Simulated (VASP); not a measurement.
# Mo5S8 in VASP: a series of runs

The runs below take Mo5S8 through single point, with PBEsol.

Program: VASP 6.6.1. These are calculated values, not measurements. Logs are shortened: lines on timing, memory, paths and dates and some standing lists are left out, and cuts for length are marked.

### 1 The cell of the first run

The cell holds a slab with vacuum, 13 atoms: a = 6.360 Å, b = 6.360 Å, c = 14.150 Å, α = 90.00°, β = 90.00°, γ = 120.00°.

### 2 Single point, PBEsol

File INCAR:

```
SYSTEM = Mo5S8
ALGO     = Normal         ! electronic algorithm
EDIFF    = 1E-6           ! SCF threshold, eV
ENCUT    = 400            ! plane-wave cutoff, eV
GGA      = PS             ! functional
GGA_COMPAT= .FALSE.      
ISIF     = 2              ! what is computed and relaxed
ISMEAR   = 0              ! smearing method
LASPH    = .TRUE.         ! aspherical terms in the spheres
LCHARG   = .FALSE.        ! write CHGCAR
LREAL    = .FALSE.        ! projectors in reciprocal space
LWAVE    = .FALSE.        ! write WAVECAR
NBANDS   = 71             ! bands
NELM     = 120            ! most SCF steps
NELMDL   = -8           
PREC     = Accurate       ! precision mode
SIGMA    = 0.05           ! smearing width, eV
```

File KPOINTS:

```
k-points
0
G
  2 2 1
  0 0 0
```

File POSCAR:

```
Mo5S8
1.0
    6.3600000000      0.0000000000      0.0000000000
   -3.1800000000      5.5079220000      0.0000000000
    0.0000000000      0.0000000000     14.1500000000
Mo S
5 8
Direct
    0.0068025368     -0.0038275968      0.1863082620
    0.0068302311      0.4945727931      0.1863185825
    0.5021481549     -0.0071031660      0.1834702056
    0.5119833878      0.4978951810      0.1850043193
    0.4982025534      0.9907349561      0.3852875769
    0.3404865122      0.1745968325      0.3019789719
    0.3398270797      0.1624423209      0.0771350458
    0.3401772369      0.6489170109      0.3021975866
    0.3398564609      0.6611603093      0.0770961435
    0.8342386197      0.1590112519      0.2963421340
    0.8368137935      0.1603743773      0.0776186597
    0.8434545799      0.6637052486      0.2940182494
    0.8439645531      0.6639110811      0.0761995628
```

Potentials or basis: VASP PAW PBE potentials, release 64 (Mo_sv, S).

Command:

```console
$ cat potpaw_PBE.64/Mo_sv/POTCAR potpaw_PBE.64/S/POTCAR > POTCAR
$ mpirun -np 1 vasp_std > vasp.out
```

OUTCAR:

```text
SYSTEM = Mo5S8
   EDIFF = 1E-6
   ENCUT = 400
   GGA = PS
   ISIF = 2
   ISMEAR = 0
   LASPH = .TRUE.
   LREAL = .FALSE.
   NELM = 120
   NELMDL = -8
   PREC = Accurate

 ion  position               nearest neighbor table
   1  0.007  0.996  0.186-  12 2.38   7 2.40  11 2.40  13 2.40  10 2.42   6 2.46   4 3.16   3 3.16
                             2 3.17   2 3.19   3 3.20   4 3.20
   2  0.007  0.495  0.186-  12 2.38   9 2.40  11 2.40  13 2.40  10 2.42   8 2.46   4 3.16   3 3.16
                             1 3.17   1 3.19   3 3.20   4 3.20
   3  0.502  0.993  0.183-   9 2.37   7 2.37  11 2.38  10 2.43   6 2.53   8 2.53   5 2.86   2 3.16
                             1 3.16   4 3.18   4 3.18   1 3.20   2 3.20
   4  0.512  0.498  0.185-  12 2.39  13 2.39   7 2.40   9 2.40   6 2.43   8 2.43   2 3.16   1 3.16
                             3 3.18   3 3.18   1 3.20   2 3.20
   5  0.498  0.991  0.385-   8 2.22   6 2.22  10 2.24   3 2.86
   6  0.340  0.175  0.302-   5 2.22   4 2.43   1 2.46   3 2.53
   7  0.340  0.162  0.077-   3 2.37   4 2.40   1 2.40
   8  0.340  0.649  0.302-   5 2.22   4 2.43   2 2.46   3 2.53
   9  0.340  0.661  0.077-   3 2.37   4 2.40   2 2.40
  10  0.834  0.159  0.296-   5 2.24   1 2.42   2 2.42   3 2.43
  11  0.837  0.160  0.078-   3 2.38   1 2.40   2 2.40
  12  0.843  0.664  0.294-   1 2.38   2 2.38   4 2.39
  13  0.844  0.664  0.076-   4 2.39   2 2.40   1 2.40

  LATTYP: Found a hexagonal cell.
 ALAT       =     6.3600000000
 C/A-ratio  =     2.2248427673

  Lattice vectors:

 A1 = (   6.3600000000,   0.0000000000,   0.0000000000)
 A2 = (  -3.1800000000,   5.5079220000,   0.0000000000)
 A3 = (   0.0000000000,   0.0000000000,  14.1500000000)

Analysis of symmetry for initial positions (statically):
=====================================================================
 Subroutine PRICEL returns:
 Original cell was already a primitive cell.

 Routine SETGRP: Setting up the symmetry group for a
 hexagonal supercell.

 Subroutine GETGRP returns: Found  1 space group operations
 (whereof  1 operations were pure point group operations)
 out of a pool of 24 trial point group operations.

The static configuration has the point symmetry C_1 .

Analysis of symmetry for dynamics (positions and initial velocities):
=====================================================================
 Subroutine PRICEL returns:
 Original cell was already a primitive cell.

 Routine SETGRP: Setting up the symmetry group for a
 hexagonal supercell.

 Subroutine GETGRP returns: Found  1 space group operations
 (whereof  1 operations were pure point group operations)
 out of a pool of 24 trial point group operations.

The dynamic configuration has the point symmetry C_1 .

 Subroutine INISYM returns: Found  1 space group operations
 (whereof  1 operations are pure point group operations),
 and found     1 'primitive' translations

----------------------------------------------------------------------------------------

                                     Primitive cell

  volume of cell :     495.6799

  direct lattice vectors                    reciprocal lattice vectors
     6.360000000  0.000000000  0.000000000     0.157232704  0.090778337  0.000000000
    -3.180000000  5.507922000  0.000000000     0.000000000  0.181556674  0.000000000
     0.000000000  0.000000000 14.150000000     0.000000000  0.000000000  0.070671378

  length of vectors
     6.360000000  6.360000374 14.150000000     0.181556685  0.181556674  0.070671378

  position of ions in fractional coordinates (direct lattice)
     0.006802537  0.996172403  0.186308262
     0.006830231  0.494572793  0.186318583
     0.502148155  0.992896834  0.183470206
     0.511983388  0.497895181  0.185004319
     0.498202553  0.990734956  0.385287577
     0.340486512  0.174596833  0.301978972
     0.339827080  0.162442321  0.077135046
     0.340177237  0.648917011  0.302197587
     0.339856461  0.661160309  0.077096144
     0.834238620  0.159011252  0.296342134
     0.836813793  0.160374377  0.077618660
     0.843454580  0.663705249  0.294018249
     0.843964553  0.663911081  0.076199563

  ion indices of the primitive-cell ions
   primitive index   ion index
                 1           1
                 2           2
                 3           3
                 4           4
                 5           5
                 6           6
                 7           7
                 8           8
                 9           9
                10          10
                11          11
                12          12
                13          13

----------------------------------------------------------------------------------------

 KPOINTS: k-points

Automatic generation of k-mesh.
 Grid dimensions read from file:
 generate k-points for:    2    2    1

 Generating k-lattice:

  Cartesian coordinates                     Fractional coordinates (reciprocal lattice)
     0.078616352  0.045389169  0.000000000     0.500000000  0.000000000  0.000000000
     0.000000000  0.090778337  0.000000000     0.000000000  0.500000000  0.000000000
     0.000000000  0.000000000  0.070671378     0.000000000  0.000000000  1.000000000

  Length of vectors
     0.090778342  0.090778337  0.070671378

  Shift w.r.t. Gamma in fractional coordinates (k-lattice)
     0.000000000  0.000000000  0.000000000

 Subroutine IBZKPT returns following result:
 ===========================================

 Found      4 irreducible k-points:

 Following reciprocal coordinates:
            Coordinates               Weight
  0.000000  0.000000  0.000000      1.000000
  0.500000 -0.000000  0.000000      1.000000
  0.000000  0.500000  0.000000      1.000000
  0.500000  0.500000  0.000000      1.000000
   k-points           NKPTS =      4   k-points in BZ     NKDIM =      4   number of bands    NBANDS=     71
   number of dos      NEDOS =    301   number of ions     NIONS =     13
   total plane-waves  NPLWV = 169344
   dimension x,y,z NGX =    42 NGY =   42 NGZ =   96
   dimension x,y,z NGXF=    84 NGYF=   84 NGZF=  192
   ions per type =               5   8
   NGX,Y,Z   is equivalent  to a cutoff of  10.98, 10.98, 11.28 a.u.
   NGXF,Y,Z  is equivalent  to a cutoff of  21.96, 21.96, 22.56 a.u.
 SYSTEM =  Mo5S8
   PREC   = accura    normal or accurate (medium, high low for compatibility)
   ISTART =      0    job   : 0-new  1-cont  2-samecut
   ICHARG =      2    charge: 1-file 2-atom 10-const
   ISPIN  =      1    spin polarized calculation?
   LNONCOLLINEAR =      F non collinear calculations
   LSORBIT =      F    spin-orbit coupling
   LASPH  =      T    aspherical Exc in radial PAW
   ENCUT  =  400.0 eV  29.40 Ry    5.42 a.u.  10.37 10.37 23.08*2*pi/ulx,y,z
   NELM   =    120;   NELMIN=  2; NELMDL= -8     # of ELM steps
   EDIFF  = 0.1E-05   stopping-criterion for ELM
   LREAL  =      F    real-space projection
   EDIFFG = 0.1E-04   stopping-criterion for IOM
   NSW    =      0    number of steps for IOM
   IBRION =     -1    ionic relax: 0-MD 1-quasi-New 2-CG
   NFREE  =      0    steps in history (QN), initial steepest desc. (CG)
   ISIF   =      2    stress and relaxation
   ISYM   =      2    0-nonsym 1-usesym 2-fastsym
   POTIM  = 0.5000    time-step for ionic-motion
   TEBEG  =    0.0;   TEEND  =   0.0 temperature during run
   PSTRESS=    0.0 pullay stress
   NELECT =     118.0000    total number of electrons
   NUPDOWN=      -1.0000    fix difference up-down
   EMIN   =  10.00;   EMAX   =-10.00  energy-range for DOS
   EFERMI =   0.00;   METHOD = LEGACY
   ISMEAR =     0;   SIGMA  =   0.05  broadening in eV -4-tet -1-fermi 0-gaus
   EFERMI_NEDOS =   21; number of points for ismear=-14 and -15
   IALGO  =     38    algorithm
   IMIX   =      4    mixing-type and parameters
     AMIX     =   0.40;   BMIX     =  1.00
     AMIX_MAG =   1.60;   BMIX_MAG =  1.00
  volume/ion in A,a.u.               =      38.13       257.31
  Fermi-wavevector in a.u.,A,eV,Ry     =   1.014616  1.917346 14.006459  1.029446
  Thomas-Fermi vector in A             =   2.147854
   LORBIT       =      0    0 simple, 1 ext, 2 COOP (PROOUT), +10 PAW based schemes
   GGA     = PS    functional components
   LHFCALC =     F    Hartree Fock is set to
   AEXX    =    0.0000 exact exchange contribution
   IVDW    =     0    specifies the selected vdW correction
   LEPSILON=     F    determine dielectric tensor
   LRPA    =     F    only Hartree local field effects (RPA)
 non-spin polarized calculation
 Gauss-broadening in eV      SIGMA  =   0.05
  energy-cutoff  :      400.00
  volume of cell :      495.68
 maximum number of plane-waves:      9029
 NGX is ok and might be reduce to    42
   NGX = 21   NGY = 21   NGZ = 47

 number of electron     117.9999991 magnetization

 Free energy of the ion-electron system (eV)
  ---------------------------------------------------
  ext. energy  EPLUGINS =         0.00000000
  ---------------------------------------------------
  free energy    TOTEN  =      -100.42270149 eV

  energy without entropy =     -100.41112224  energy(sigma->0) =     -100.41691186

 E-fermi :   1.6579     XC(G=0):  -5.9058

 val. band max:        1.5987816047   @ k =   0.0000   0.5000   0.0000
 cond. band min:       1.7071742412   @ k =   0.5000   0.5000   0.0000
 fundamental gap:      0.1083926365
 Fermi energy:         1.6579183556

 k-point     1 :       0.0000    0.0000    0.0000
  band No.  band energies     occupation
      1     -59.9066      2.00000
      2     -59.8831      2.00000
      3     -59.8055      2.00000
      4     -59.7896      2.00000
      5     -58.9024      2.00000
      6     -34.2799      2.00000
[... 63 lines left out ...]
     70       3.8633      0.00000
     71       4.1758      0.00000

 k-point     2 :       0.5000   -0.0000    0.0000
  band No.  band energies     occupation
      1     -59.9029      2.00000
      2     -59.8831      2.00000
      3     -59.8093      2.00000
      4     -59.7896      2.00000
      5     -58.9024      2.00000
      6     -34.2185      2.00000
[... 63 lines left out ...]
     70       3.7430      0.00000
     71       3.7959      0.00000

 k-point     3 :       0.0000    0.5000    0.0000
  band No.  band energies     occupation
      1     -59.8954      2.00000
      2     -59.8926      2.00000
      3     -59.8008      2.00000
      4     -59.7962      2.00000
      5     -58.9024      2.00000
      6     -34.1865      2.00000
[... 63 lines left out ...]
     70       3.7630      0.00000
     71       3.7948      0.00000

 k-point     4 :       0.5000    0.5000    0.0000
  band No.  band energies     occupation
      1     -59.8954      2.00000
      2     -59.8926      2.00000
      3     -59.8007      2.00000
      4     -59.7962      2.00000
      5     -58.9024      2.00000
      6     -34.1880      2.00000
[... 63 lines left out ...]
     70       3.7628      0.00000
     71       3.7965      0.00000

------------------------ aborting loop because EDIFF is reached ----------------------------------------

  FORCE on cell =-STRESS in cart. coord.  units (eV):
  Direction    XX          YY          ZZ          XY          YZ          ZX
  --------------------------------------------------------------------------------------
  -------------------------------------------------------------------------------------
  Total       -2.8173731     -1.7882214     -0.4813228     -0.8617680      0.0029190     -0.0277248
  in kB       -9.1065444     -5.7800358     -1.5557709     -2.7854772      0.0094350     -0.0896143
  external PRESSURE =      -5.4807837 kB  Pullay stress =       0.0000000 kB

 VOLUME and BASIS-vectors are now :
 -----------------------------------------------------------------------------
  energy-cutoff  :      400.00
  volume of cell :      495.68
      direct lattice vectors                 reciprocal lattice vectors
     6.360000000  0.000000000  0.000000000     0.157232704  0.090778337  0.000000000
    -3.180000000  5.507922000  0.000000000     0.000000000  0.181556674  0.000000000
     0.000000000  0.000000000 14.150000000     0.000000000  0.000000000  0.070671378

 POSITION                                       TOTAL-FORCE (eV/Angst)
 -----------------------------------------------------------------------------------
     -3.12456      5.48684      2.63626         0.009940     -0.005701     -0.022968
     -1.52930      2.72407      2.63641         0.003393      0.005148     -0.024474
      0.03625      5.46880      2.59610        -0.007833     -0.008168     -0.003601
      1.67291      2.74237      2.61781         0.008102      0.002419     -0.017659
      0.01803      5.45689      5.45182        -0.001566      0.000293      0.016229
      1.61028      0.96167      4.27300        -0.006465     -0.006260      0.021176
      1.64473      0.89472      1.09146         0.000486      0.003583     -0.010960
      0.09997      3.57418      4.27610        -0.013102      0.002811      0.014738
      0.05900      3.64162      1.09091         0.000563     -0.001506     -0.006205
      4.80010      0.87582      4.19324         0.005955      0.008653      0.034076
      4.81215      0.88333      1.09830         0.001684      0.001850     -0.001604
      3.25379      3.65564      4.16036         0.000825     -0.001710     -0.004223
      3.25638      3.65677      1.07822        -0.001981     -0.001412      0.005475
 -----------------------------------------------------------------------------------
    total drift:                                0.000691      0.000085     -0.000706

  FREE ENERGIE OF THE ION-ELECTRON SYSTEM (eV)
  ---------------------------------------------------
  free  energy   TOTEN  =      -100.4227014854 eV

  energy  without entropy=     -100.4111222392  energy(sigma->0) =     -100.41691186
```

It took 8.2 min on 1 thread of Intel Xeon 8259CL, shared host; peak memory 0.45 GiB.

Results:

```yaml
Free_energy: -100.4227 eV
Largest_force: 0.036 eV/Å
Band_gap_on_the_k_mesh: zero (bands 59 and 60 overlap by 0.29 eV)
```

Forces in eV/Å, atoms in the order of the input:
```
Mo   0.010 -0.006 -0.023
Mo   0.003  0.005 -0.024
Mo  -0.008 -0.008 -0.004
Mo   0.008  0.002 -0.018
Mo  -0.002  0.000  0.016
S   -0.006 -0.006  0.021
S    0.000  0.004 -0.011
S   -0.013  0.003  0.015
S    0.001 -0.002 -0.006
S    0.006  0.009  0.034
S    0.002  0.002 -0.002
S    0.001 -0.002 -0.004
S   -0.002 -0.001  0.005
```

Caveat: the k points lie up to 0.57 Å⁻¹ apart; there is no dipole correction, which matters where the two faces differ; the PAW data sets were made with another functional, which shifts forces and pressure a little.

[end of part 1 of 2]

The gap in the log of VASP goes by the Fermi energy; the results here count the filled bands.